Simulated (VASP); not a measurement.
# Li2Zn3S (P6/mmm) in VASP: relaxation of cell and atoms with PBE

Aim: the relaxation of cell and atoms of Li2Zn3S with PBE.

Everything below comes from runs of VASP 6.6.1. Logs are shortened: lines on timing, memory, paths and dates and some standing lists are left out, and cuts for length are marked.

**1. The cell of the first run**

The structure is hexagonal, space group P6/mmm (No. 191). The conventional cell has a = 4.827 Å, b = 4.827 Å, c = 5.342 Å, α = 90.00°, β = 90.00°, γ = 120.00°. Within 3.7 Å of Li (site symmetry -6m2) lie 3 Li at 2.79 Å and 3 S at 2.79 Å and 6 Zn at 3.01 Å. Zn (site symmetry mmm) has 4 Zn at 2.41 Å and 4 Li at 3.01 Å within 3.2 Å. Within 3.7 Å of S (site symmetry 6/mmm) lie 6 Li at 2.79 Å and 12 Zn at 3.60 Å.

The cell was generated, and may not be a known phase.

**2. Relaxation of cell and atoms, PBE**

INCAR

```
PREC = Accurate
ENCUT = 750
EDIFF = 1E-7
ISMEAR = 0
SIGMA = 0.1
LREAL = False
LASPH = True
NELM = 120
ALGO = Normal
ISIF = 3
LWAVE = False
LCHARG = False
GGA = PE
IBRION = 2
NSW = 100
EDIFFG = -0.01
GGA_COMPAT = False
NELMIN = 4
```

KPOINTS

```
Automatic mesh
0
Gamma
  12 12 8
```

POSCAR

```
Li2Zn3S
1.0
    4.8272889181      0.0000000000      0.0000000000
   -2.4136444591      4.1805548345      0.0000000000
    0.0000000000      0.0000000000      5.3415153203
Li Zn S
2 3 1
Direct
    0.3333333333      0.6666666667      0.0000000000
    0.6666666667      0.3333333333      0.0000000000
    0.5000000000      0.0000000000      0.5000000000
    0.5000000000      0.5000000000      0.5000000000
    0.0000000000      0.5000000000      0.5000000000
    0.0000000000      0.0000000000      0.0000000000
```

Potentials or basis: VASP PAW PBE potentials, release 64 (Li_sv, Zn, S).

The run is started by

```console
$ cat potpaw_PBE.64/Li_sv/POTCAR potpaw_PBE.64/Zn/POTCAR potpaw_PBE.64/S/POTCAR > POTCAR
$ mpirun -np 1 vasp_std > vasp.out
```

OUTCAR:

```text
PREC = Accurate
   ENCUT = 750
   EDIFF = 1E-7
   ISMEAR = 0
   LREAL = False
   LASPH = True
   NELM = 120
   ISIF = 3
   GGA = PE
   IBRION = 2
   NSW = 100
   EDIFFG = -0.01
   NELMIN = 4

 ion  position               nearest neighbor table
   1  0.333  0.667  0.000-
   2  0.667  0.333  0.000-
   3  0.500  0.000  0.500-   5 2.41   5 2.41   4 2.41   4 2.41
   4  0.500  0.500  0.500-   5 2.41   5 2.41   3 2.41   3 2.41
   5  0.000  0.500  0.500-   3 2.41   3 2.41   4 2.41   4 2.41
   6  0.000  0.000  0.000-

  LATTYP: Found a hexagonal cell.
 ALAT       =     4.8272889181
 C/A-ratio  =     1.1065248861

  Lattice vectors:

 A1 = (   4.8272889181,   0.0000000000,   0.0000000000)
 A2 = (  -2.4136444591,   4.1805548345,   0.0000000000)
 A3 = (   0.0000000000,   0.0000000000,   5.3415153203)

Analysis of symmetry for initial positions (statically):
=====================================================================
 Subroutine PRICEL returns:
 Original cell was already a primitive cell.

 Routine SETGRP: Setting up the symmetry group for a
 hexagonal supercell.

 Subroutine GETGRP returns: Found 24 space group operations
 (whereof 24 operations were pure point group operations)
 out of a pool of 24 trial point group operations.

The static configuration has the point symmetry D_6h.

Analysis of symmetry for dynamics (positions and initial velocities):
=====================================================================
 Subroutine PRICEL returns:
 Original cell was already a primitive cell.

 Routine SETGRP: Setting up the symmetry group for a
 hexagonal supercell.

 Subroutine GETGRP returns: Found 24 space group operations
 (whereof 24 operations were pure point group operations)
 out of a pool of 24 trial point group operations.

The dynamic configuration has the point symmetry D_6h.

 Subroutine INISYM returns: Found 24 space group operations
 (whereof 24 operations are pure point group operations),
 and found     1 'primitive' translations

----------------------------------------------------------------------------------------

                                     Primitive cell

  volume of cell :     107.7958

  direct lattice vectors                    reciprocal lattice vectors
     4.827288918  0.000000000  0.000000000     0.207155614  0.119601350  0.000000000
    -2.413644459  4.180554834  0.000000000     0.000000000  0.239202699  0.000000000
     0.000000000  0.000000000  5.341515320     0.000000000  0.000000000  0.187212793

  length of vectors
     4.827288918  4.827288918  5.341515320     0.239202699  0.239202699  0.187212793

  position of ions in fractional coordinates (direct lattice)
     0.333333333  0.666666667  0.000000000
     0.666666667  0.333333333  0.000000000
     0.500000000  0.000000000  0.500000000
     0.500000000  0.500000000  0.500000000
     0.000000000  0.500000000  0.500000000
     0.000000000  0.000000000  0.000000000

  ion indices of the primitive-cell ions
   primitive index   ion index
                 1           1
                 2           2
                 3           3
                 4           4
                 5           5
                 6           6

----------------------------------------------------------------------------------------

 KPOINTS: Automatic mesh

Automatic generation of k-mesh.
 Grid dimensions read from file:
 generate k-points for:   12   12    8

 Generating k-lattice:

  Cartesian coordinates                     Fractional coordinates (reciprocal lattice)
     0.017262968  0.009966779  0.000000000     0.083333333  0.000000000  0.000000000
     0.000000000  0.019933558  0.000000000     0.000000000  0.083333333  0.000000000
     0.000000000  0.000000000  0.023401599     0.000000000  0.000000000  0.125000000

  Length of vectors
     0.019933558  0.019933558  0.023401599

  Shift w.r.t. Gamma in fractional coordinates (k-lattice)
     0.000000000  0.000000000  0.000000000

 Subroutine IBZKPT returns following result:
 ===========================================

 Found     95 irreducible k-points:

 Following reciprocal coordinates:
            Coordinates               Weight
  0.000000  0.000000  0.000000      1.000000
  0.083333  0.000000  0.000000      6.000000
  0.166667  0.000000  0.000000      6.000000
  0.250000  0.000000  0.000000      6.000000
  0.333333  0.000000  0.000000      6.000000
  0.416667  0.000000  0.000000      6.000000
[... 16 lines left out ...]
  0.250000  0.000000  0.125000     12.000000
  0.333333  0.000000  0.125000     12.000000
 [... further k-points ...]
   k-points           NKPTS =     95   k-points in BZ     NKDIM =     95   number of bands    NBANDS=     28
   number of dos      NEDOS =    301   number of ions     NIONS =      6
   total plane-waves  NPLWV = 110592
   dimension x,y,z NGX =    48 NGY =   48 NGZ =   48
   dimension x,y,z NGXF=    96 NGYF=   96 NGZF=   96
   ions per type =               2   3   1
   NGX,Y,Z   is equivalent  to a cutoff of  16.53, 16.53, 14.94 a.u.
   NGXF,Y,Z  is equivalent  to a cutoff of  33.06, 33.06, 29.88 a.u.
 SYSTEM =  unknown system
   PREC   = accura    normal or accurate (medium, high low for compatibility)
   ISTART =      0    job   : 0-new  1-cont  2-samecut
   ICHARG =      2    charge: 1-file 2-atom 10-const
   ISPIN  =      1    spin polarized calculation?
   LNONCOLLINEAR =      F non collinear calculations
   LSORBIT =      F    spin-orbit coupling
   LASPH  =      T    aspherical Exc in radial PAW
   ENCUT  =  750.0 eV  55.12 Ry    7.42 a.u.  10.78 10.78 11.93*2*pi/ulx,y,z
   NELM   =    120;   NELMIN=  4; NELMDL= -5     # of ELM steps
   EDIFF  = 0.1E-06   stopping-criterion for ELM
   LREAL  =      F    real-space projection
   EDIFFG = -.1E-01   stopping-criterion for IOM
   NSW    =    100    number of steps for IOM
   IBRION =      2    ionic relax: 0-MD 1-quasi-New 2-CG
   NFREE  =      1    steps in history (QN), initial steepest desc. (CG)
   ISIF   =      3    stress and relaxation
   ISYM   =      2    0-nonsym 1-usesym 2-fastsym
   POTIM  = 0.5000    time-step for ionic-motion
   TEBEG  =    0.0;   TEEND  =   0.0 temperature during run
   PSTRESS=    0.0 pullay stress
   NELECT =      48.0000    total number of electrons
   NUPDOWN=      -1.0000    fix difference up-down
   EMIN   =  10.00;   EMAX   =-10.00  energy-range for DOS
   EFERMI =   0.00;   METHOD = LEGACY
   ISMEAR =     0;   SIGMA  =   0.10  broadening in eV -4-tet -1-fermi 0-gaus
   EFERMI_NEDOS =   21; number of points for ismear=-14 and -15
   IALGO  =     38    algorithm
   IMIX   =      4    mixing-type and parameters
     AMIX     =   0.40;   BMIX     =  1.00
     AMIX_MAG =   1.60;   BMIX_MAG =  1.00
  volume/ion in A,a.u.               =      17.97       121.24
  Fermi-wavevector in a.u.,A,eV,Ry     =   1.250129  2.362400 21.263476  1.562821
  Thomas-Fermi vector in A             =   2.384137
   LORBIT       =      0    0 simple, 1 ext, 2 COOP (PROOUT), +10 PAW based schemes
   GGA     = PE    functional components
   LHFCALC =     F    Hartree Fock is set to
   AEXX    =    0.0000 exact exchange contribution
   IVDW    =     0    specifies the selected vdW correction
   LEPSILON=     F    determine dielectric tensor
   LRPA    =     F    only Hartree local field effects (RPA)
 conjugate gradient relaxation of ions
 non-spin polarized calculation
 Gauss-broadening in eV      SIGMA  =   0.10
  energy-cutoff  :      750.00
  volume of cell :      107.80
 maximum number of plane-waves:      5053
 NGX is ok and might be reduce to    48

--------------------------------------- Ionic step        1  -------------------------------------------

 number of electron      47.9999990 magnetization

 Free energy of the ion-electron system (eV)
  ---------------------------------------------------
  ext. energy  EPLUGINS =         0.00000000
  ---------------------------------------------------
  free energy    TOTEN  =       -12.05880280 eV

  energy without entropy =      -12.04959230  energy(sigma->0) =      -12.05419755

------------------------ aborting loop because EDIFF is reached ----------------------------------------

  FORCE on cell =-STRESS in cart. coord.  units (eV):
  Direction    XX          YY          ZZ          XY          YZ          ZX
  --------------------------------------------------------------------------------------
  -------------------------------------------------------------------------------------
  Total        0.2515414      0.2515414      0.3091373     -0.0000000      0.0000000      0.0000000
  in kB        3.7386800      3.7386800      4.5947333     -0.0000000      0.0000000      0.0000000
  external PRESSURE =       4.0240311 kB  Pullay stress =       0.0000000 kB
[... 225 lines left out ...]
  energy  without entropy=      -12.0519541060  energy(sigma->0) =      -12.05674276

--------------------------------------- Ionic step        7  -------------------------------------------

 number of electron      47.9999977 magnetization

 Free energy of the ion-electron system (eV)
  ---------------------------------------------------
  ext. energy  EPLUGINS =         0.00000000
  ---------------------------------------------------
  free energy    TOTEN  =       -12.06172217 eV

  energy without entropy =      -12.05213131  energy(sigma->0) =      -12.05692674

 E-fermi :   2.3528     XC(G=0):  -9.3163

 val. band max:        2.3477260785   @ k =   0.2500   0.1667   0.5000
 cond. band min:       2.3698400742   @ k =   0.2500   0.2500   0.5000
 fundamental gap:      0.0221139957
 Fermi energy:         2.3528418365

 k-point     1 :       0.0000    0.0000    0.0000
  band No.  band energies     occupation
      1     -44.7990      2.00000
      2     -44.7749      2.00000
      3     -10.0444      2.00000
      4      -7.0718      2.00000
      5      -6.1655      2.00000
      6      -6.1655      2.00000
[... 733 lines left out ...]
     27       4.4014      0.00000
     28       5.8481      0.00000

 [... further k-points ...]

------------------------ aborting loop because EDIFF is reached ----------------------------------------

  FORCE on cell =-STRESS in cart. coord.  units (eV):
  Direction    XX          YY          ZZ          XY          YZ          ZX
  --------------------------------------------------------------------------------------
  -------------------------------------------------------------------------------------
  Total        0.0384807      0.0384807      0.0151210     -0.0000000     -0.0000000      0.0000000
  in kB        0.5614371      0.5614371      0.2206170     -0.0000000     -0.0000000      0.0000000
  external PRESSURE =       0.4478304 kB  Pullay stress =       0.0000000 kB
[... 21 lines left out ...]
  FREE ENERGIE OF THE ION-ELECTRON SYSTEM (eV)
  ---------------------------------------------------
  free  energy   TOTEN  =       -12.0617221703 eV

  energy  without entropy=      -12.0521313102  energy(sigma->0) =      -12.05692674

 reached required accuracy - stopping structural energy minimisation
```

Wall time 16 min (1 thread of Intel Xeon 6975P-C (Granite Rapids), shared host); peak memory 0.65 GiB.

Results:

```yaml
Free_energy: -12.0617 eV
Relaxed_volume: 18.30 Å³/atom
Relaxed_cell: a = 4.828 Å, b = 4.828 Å, c = 5.439 Å, α = 90.00°, β = 90.00°, γ = 120.00°
Space_group_after_relaxing_to_0.1_Å: P6/mmm (No. 191)
Energy_gained_by_relaxing: 0.5 meV/atom
Ionic_steps: 7
Pressure_after_relaxing: 0.0 GPa
Band_gap_on_the_k_mesh: zero (bands 24 and 25 overlap by 1.04 eV)
```

The path:
| step | energy change (eV) | largest force (eV/Å) | pressure (GPa) | volume (Å³) |
| --- | --- | --- | --- | --- |
| 1 | 0.0000 | 0.0000 | 0.40 | 107.80 |
| 2 | -0.0013 | 0.0000 | 0.15 | 108.50 |
| 3 | -0.0015 | 0.0000 | -0.01 | 108.95 |
| 4 | -0.0019 | 0.0000 | 0.00 | 109.07 |
| 5 | -0.0026 | 0.0000 | 0.02 | 109.43 |
| 6 | -0.0027 | 0.0000 | 0.07 | 110.14 |
| 7 | -0.0029 | 0.0000 | 0.04 | 109.81 |

Final structure:
```xyz
6
Lattice="4.8283 0.0000 0.0000 -2.4141 4.1814 0.0000 0.0000 0.0000 5.4393" Properties=species:S:1:pos:R:3 pbc="T T T"
Li    0.0000    2.7876    0.0000
Li    2.4141    1.3938    0.0000
Zn    2.4141    0.0000    2.7196
Zn    1.2071    2.0907    2.7196
Zn   -1.2071    2.0907    2.7196
S     0.0000    0.0000    0.0000
```

Levels at points of the mesh, in eV from the Fermi level:
| k point | band 22 | band 23 | band 24 | band 25 | band 26 | band 27 |
| --- | --- | --- | --- | --- | --- | --- |
| (0.00, 0.00, 0.00) | -2.85 | -1.39 | 0.65 | 0.85 | 0.85 | 2.11 |
| (0.50, 0.00, 0.00) | -2.66 | -2.39 | -0.47 | -0.04 | 0.43 | 2.16 |
| (0.00, 0.00, 0.50) | -1.79 | -1.45 | -1.45 | 1.37 | 1.37 | 1.90 |
| (0.50, 0.00, 0.50) | -3.18 | -2.14 | -0.41 | 0.34 | 1.22 | 1.65 |

The gap in the log of VASP goes by the Fermi energy; the results here count the filled bands.